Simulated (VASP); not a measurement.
## SiO2: single point with PBE

The system is SiO2.

```
Si O
1.0
     4.91636    0.00000    0.00000
    -2.45818    4.25769    0.00000
     0.00000    0.00000    5.40840
Si O
3 6
Direct
  0.46973 0.00000 0.66667
  0.00000 0.46973 0.33333
  0.53027 0.53027 0.00000
  0.41354 0.26758 0.78558
  0.73242 0.14596 0.45225
  0.85404 0.58646 0.11891
  0.26758 0.41354 0.21442
  0.14596 0.73242 0.54775
  0.58646 0.85404 0.88109
```

```yaml
Program: VASP 6.6.1
Task: single point
Functional: PBE
Potentials_or_basis: VASP PAW PBE potentials, release 64 (Si, O)
Cutoff: 600 eV
k_mesh: 6 × 6 × 4
Occupations: gaussian, width 0.01 eV
Spin: no spin polarisation
Dipole_correction: no
Further_INCAR_settings: ALGO = Normal; EDIFF = 1e-06; NBANDS = 34
```

```json
{
  "Pressure": "6.8 GPa",
  "Largest force": "0.351 eV/Å",
  "Band gap on the k mesh": "5.99 eV (least direct gap 6.31 eV)"
}
```

Forces on the atoms (eV/Å):
```
Si   0.039  0.000  0.000
Si  -0.019  0.033  0.000
Si  -0.019 -0.033  0.000
O   -0.321  0.025 -0.141
O    0.139 -0.290 -0.141
O    0.182  0.266 -0.141
O    0.182 -0.266  0.141
O   -0.321 -0.025  0.141
O    0.139  0.290  0.141
```

Levels at points of the mesh, in eV from the valence-band top:
```tsv
k point	band 22	band 23	band 24	band 25	band 26	band 27
(0.00, 0.00, 0.00)	-0.69	-0.32	-0.32	5.99	9.30	9.30
(0.50, 0.00, 0.00)	-0.78	-0.27	-0.04	8.25	9.00	9.70
(0.00, 0.00, 0.50)	-0.21	-0.21	-0.09	7.95	7.95	9.05
(0.50, 0.00, 0.50)	-0.84	-0.60	-0.19	8.91	9.39	9.67
```

Run time: 2.4 min on 1 thread of Intel Xeon 8481C (shared host), peak memory 0.29 GiB.

Caveat: the cell stands under pressure. PBE gaps usually lie below the measured ones, often by a third to a half.
